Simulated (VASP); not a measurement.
# Rh (Fm-3m) in VASP: elastic constants with PBE

Aim: the elastic constants of Rh with PBE.

Everything below comes from runs of VASP 6.6.1. Logs are shortened: lines on timing, memory, paths and dates and some standing lists are left out, and cuts for length are marked.

## Step 1: The cell of the first run

It takes space group Fm-3m (No. 225, cubic). Conventional cell: a = 3.835 Å, b = 3.835 Å, c = 3.835 Å, α = 90.00°, β = 90.00°, γ = 90.00°. Within 3.6 Å of Rh (site symmetry m-3m) lie 12 Rh at 2.71 Å.

## Step 2: Elastic constants, PBE

INCAR

```
  PREC = Accurate
  ENCUT = 600
  EDIFF = 1E-8
  ISMEAR = -1
  SIGMA = 0.15
  LREAL = False
  LASPH = True
  NELM = 100
  ALGO = Fast
  ISIF = 3
  LWAVE = False
  LCHARG = False
  GGA = PE
  NBANDS = 14
  IBRION = 6
  NFREE = 2
  POTIM = 0.015
  NSW = 1
```

KPOINTS

```
regular mesh
0
Gamma
  18 18 18
```

POSCAR

```
Rh
1.0
    0.0000000000      1.9175780024      1.9175780024
    1.9175780024      0.0000000000      1.9175780024
    1.9175780024      1.9175780024      0.0000000000
Rh
1
Direct
    0.0000000000      0.0000000000      0.0000000000
```

Potentials or basis: VASP PAW PBE potentials, release 64 (Rh_pv).

Launch:

```bash
cat potpaw_PBE.64/Rh_pv/POTCAR > POTCAR
mpirun -np 1 vasp_std > vasp.out
```

OUTCAR:

```text
PREC = Accurate
   ENCUT = 600
   EDIFF = 1E-8
   ISMEAR = -1
   LREAL = False
   LASPH = True
   NELM = 100
   ISIF = 3
   GGA = PE
   IBRION = 6
   NFREE = 2
   POTIM = 0.015
   NSW = 1

 ion  position               nearest neighbor table
   1  0.000  0.000  0.000-

  LATTYP: Found a face centered cubic cell.
 ALAT       =     3.8351560048

  Lattice vectors:

 A1 = (   0.0000000000,   1.9175780024,   1.9175780024)
 A2 = (   1.9175780024,   0.0000000000,   1.9175780024)
 A3 = (   1.9175780024,   1.9175780024,   0.0000000000)

Analysis of symmetry for initial positions (statically):
=====================================================================
 Subroutine PRICEL returns:
 Original cell was already a primitive cell.

 Routine SETGRP: Setting up the symmetry group for a
 face centered cubic supercell.

 Subroutine GETGRP returns: Found 48 space group operations
 (whereof 48 operations were pure point group operations)
 out of a pool of 48 trial point group operations.

The static configuration has the point symmetry O_h .

Analysis of symmetry for dynamics (positions and initial velocities):
=====================================================================
 Subroutine PRICEL returns:
 Original cell was already a primitive cell.

 Routine SETGRP: Setting up the symmetry group for a
 face centered cubic supercell.

 Subroutine GETGRP returns: Found 48 space group operations
 (whereof 48 operations were pure point group operations)
 out of a pool of 48 trial point group operations.

The dynamic configuration has the point symmetry O_h .

 Subroutine INISYM returns: Found 48 space group operations
 (whereof 48 operations are pure point group operations),
 and found     1 'primitive' translations

----------------------------------------------------------------------------------------

                                     Primitive cell

  volume of cell :      14.1023

  direct lattice vectors                    reciprocal lattice vectors
     0.000000000  1.917578002  1.917578002    -0.260745586  0.260745586  0.260745586
     1.917578002  0.000000000  1.917578002     0.260745586 -0.260745586  0.260745586
     1.917578002  1.917578002  0.000000000     0.260745586  0.260745586 -0.260745586

  length of vectors
     2.711864818  2.711864818  2.711864818     0.451624603  0.451624603  0.451624603

  position of ions in fractional coordinates (direct lattice)
     0.000000000  0.000000000  0.000000000

  ion indices of the primitive-cell ions
   primitive index   ion index
                 1           1

----------------------------------------------------------------------------------------

 KPOINTS: regular mesh

Automatic generation of k-mesh.
 Grid dimensions read from file:
 generate k-points for:   18   18   18

 Generating k-lattice:

  Cartesian coordinates                     Fractional coordinates (reciprocal lattice)
    -0.014485866  0.014485866  0.014485866     0.055555556  0.000000000  0.000000000
     0.014485866 -0.014485866  0.014485866     0.000000000  0.055555556  0.000000000
     0.014485866  0.014485866 -0.014485866     0.000000000  0.000000000  0.055555556

  Length of vectors
     0.025090256  0.025090256  0.025090256

  Shift w.r.t. Gamma in fractional coordinates (k-lattice)
     0.000000000  0.000000000  0.000000000

 Subroutine IBZKPT returns following result:
[... 95 lines left out ...]
  ext. energy  EPLUGINS =         0.00000000
  ---------------------------------------------------
  free energy    TOTEN  =        -7.31073522 eV

  energy without entropy =       -7.20397488  energy(sigma->0) =       -7.25735505

------------------------ aborting loop because EDIFF is reached ----------------------------------------

  FORCE on cell =-STRESS in cart. coord.  units (eV):
  Direction    XX          YY          ZZ          XY          YZ          ZX
  --------------------------------------------------------------------------------------
  -------------------------------------------------------------------------------------
  Total       -0.0109045     -0.0109045     -0.0109045      0.0000000      0.0000000      0.0000000
  in kB       -1.2388704     -1.2388704     -1.2388704      0.0000000      0.0000000      0.0000000
  external PRESSURE =      -1.2388704 kB  Pullay stress =       0.0000000 kB
[... 86 lines left out ...]
  FREE ENERGIE OF THE ION-ELECTRON SYSTEM (eV)
  ---------------------------------------------------
  free  energy   TOTEN  =        -7.3068231082 eV

  energy  without entropy=       -7.2027407282  energy(sigma->0) =       -7.25478192

[... ionic steps 4 to 12 ...]

--------------------------------------- Ionic step       13  -------------------------------------------

 number of electron      15.0000000 magnetization

------------------------ aborting loop because EDIFF is reached ----------------------------------------
[... 65 lines left out ...]
--------------------------------------- Ionic step       15  -------------------------------------------

 number of electron      15.0000000 magnetization

 Free energy of the ion-electron system (eV)
  ---------------------------------------------------
  ext. energy  EPLUGINS =         0.00000000
  ---------------------------------------------------
  free energy    TOTEN  =        -7.31073554 eV

  energy without entropy =       -7.20397515  energy(sigma->0) =       -7.25735534

 E-fermi :  11.4249     XC(G=0): -13.8675

 val. band max:       11.4123560240   @ k =  -0.3333   0.1667   0.0556
 cond. band min:      11.4256908920   @ k =   0.3333   0.1111   0.0000
 fundamental gap:      0.0133348680
 Fermi energy:        11.4249199057

 k-point     1 :       0.0000    0.0000    0.0000
  band No.  band energies     occupation
      1     -34.8847      2.00000
      2     -34.8847      2.00000
      3     -34.8847      2.00000
      4       3.6715      2.00000
      5       8.4903      2.00000
      6       8.4903      2.00000
      7       8.4903      2.00000
      8      10.4922      1.99602
      9      10.4922      1.99602
     10      27.4558      0.00000
     11      32.0634      0.00000
     12      32.7701      0.00000
     13      32.7701      0.00000
     14      32.7701      0.00000
[... 377 lines left out ...]
      1     -35.2080      2.00000
      2     -34.9510      2.00000
      3     -34.9219      2.00000
      4       5.4781      2.00000
      5       8.1562      2.00000
      6       8.8669      2.00000
      7       8.9181      2.00000
      8      10.3124      1.99880
      9      10.9653      1.91077
     10      26.7219      0.00000
     11      29.0493      0.00000
     12      32.0639      0.00000
     13      34.0502      0.00000
     14      35.9207      0.00000

 [... further k-points ...]
[... 5 lines left out ...]
  --------------------------------------------------------------------------------------
  -------------------------------------------------------------------------------------
  Total       -0.0108614     -0.0108614     -0.0108614     -0.0000000      0.0000000      0.0000000
  in kB       -1.2339822     -1.2339822     -1.2339822     -0.0000000      0.0000000      0.0000000
  external PRESSURE =      -1.2339822 kB  Pullay stress =       0.0000000 kB
[... 16 lines left out ...]
  FREE ENERGIE OF THE ION-ELECTRON SYSTEM (eV)
  ---------------------------------------------------
  free  energy   TOTEN  =        -7.3107355374 eV

  energy  without entropy=       -7.2039751519  energy(sigma->0) =       -7.25735534

 INTERNAL STRAIN TENSORS FROM STRAINED CELLS
 ============================================

 INTERNAL STRAIN TENSOR FOR ION    1 for displacements in x,y,z  (eV/Angst):
          X           Y           Z          XY          YZ          ZX
  --------------------------------------------------------------------------------
  x    -0.00000     0.00000    -0.00000     0.00000     0.00000     0.00000
  y    -0.00000     0.00000     0.00000     0.00000     0.00000    -0.00000
  z     0.00000     0.00000     0.00000     0.00000    -0.00000    -0.00000

 INTERNAL STRAIN TENSORS FROM DISPLACED ATOMS
 ============================================

 INTERNAL STRAIN TENSOR FOR ION    1 for displacements in x,y,z  (eV/Angst):
          X           Y           Z          XY          YZ          ZX
  --------------------------------------------------------------------------------
  x     0.00000     0.00000     0.00000     0.00000     0.00000     0.00000
  y     0.00000     0.00000     0.00000     0.00000     0.00000     0.00000
  z     0.00000     0.00000     0.00000     0.00000     0.00000     0.00000

 Eigenvectors and eigenvalues of the dynamical matrix
 ----------------------------------------------------

   1 f  =    0.000000 THz     0.000000 2PiTHz    0.000000 cm-1     0.000000 meV
             X         Y         Z           dx          dy          dz
      0.000000  0.000000  0.000000     1.000000    0.000000    0.000000

   2 f  =    0.000000 THz     0.000000 2PiTHz    0.000000 cm-1     0.000000 meV
             X         Y         Z           dx          dy          dz
      0.000000  0.000000  0.000000     0.000000    1.000000    0.000000

   3 f  =    0.000000 THz     0.000000 2PiTHz    0.000000 cm-1     0.000000 meV
             X         Y         Z           dx          dy          dz
      0.000000  0.000000  0.000000     0.000000    0.000000    1.000000

--------------------------------------------------------------------------------------------------------

 ELASTIC MODULI CONTR FROM IONIC RELAXATION (kBar)
 Direction    XX          YY          ZZ          XY          YZ          ZX
 --------------------------------------------------------------------------------
 XX           0.0000      0.0000      0.0000      0.0000      0.0000      0.0000
 YY           0.0000      0.0000      0.0000      0.0000      0.0000      0.0000
 ZZ           0.0000      0.0000      0.0000      0.0000      0.0000      0.0000
 XY           0.0000      0.0000      0.0000      0.0000      0.0000      0.0000
 YZ           0.0000      0.0000      0.0000      0.0000      0.0000      0.0000
 ZX           0.0000      0.0000      0.0000      0.0000      0.0000      0.0000
 --------------------------------------------------------------------------------

 TOTAL ELASTIC MODULI (kBar)
 Direction    XX          YY          ZZ          XY          YZ          ZX
 --------------------------------------------------------------------------------
 XX        3989.6649   1779.8520   1779.8520      0.0000      0.0000      0.0000
 YY        1779.8520   3989.6649   1779.8520     -0.0000      0.0000     -0.0000
 ZZ        1779.8520   1779.8520   3989.6649      0.0000     -0.0000      0.0000
 XY           0.0000     -0.0000      0.0000   1780.2490      0.0000      0.0000
 YZ           0.0000      0.0000     -0.0000      0.0000   1780.2490      0.0000
 ZX           0.0000     -0.0000      0.0000      0.0000      0.0000   1780.2490
 --------------------------------------------------------------------------------
```

It took 14 min on 1 thread of Intel Xeon 6975P-C (Granite Rapids), shared host; peak memory 0.7 GiB.

What came out:

* Elastic constants C11, C12, C44: 399, 178, 178 GPa
* Voigt bulk modulus: 252 GPa

Elastic tensor in Voigt notation (GPa, in the Cartesian axes of the cell as first typed):
```
399 178 178   0   0   0
178 399 178   0   0   0
178 178 399   0   0   0
  0   0   0 178   0   0
  0   0   0   0 178   0
  0   0   0   0   0 178
```

Clamped-ion elastic tensor (GPa):
```
399 178 178   0   0   0
178 399 178   0   0   0
178 178 399   0   0   0
  0   0   0 178   0   0
  0   0   0   0 178   0
  0   0   0   0   0 178
```
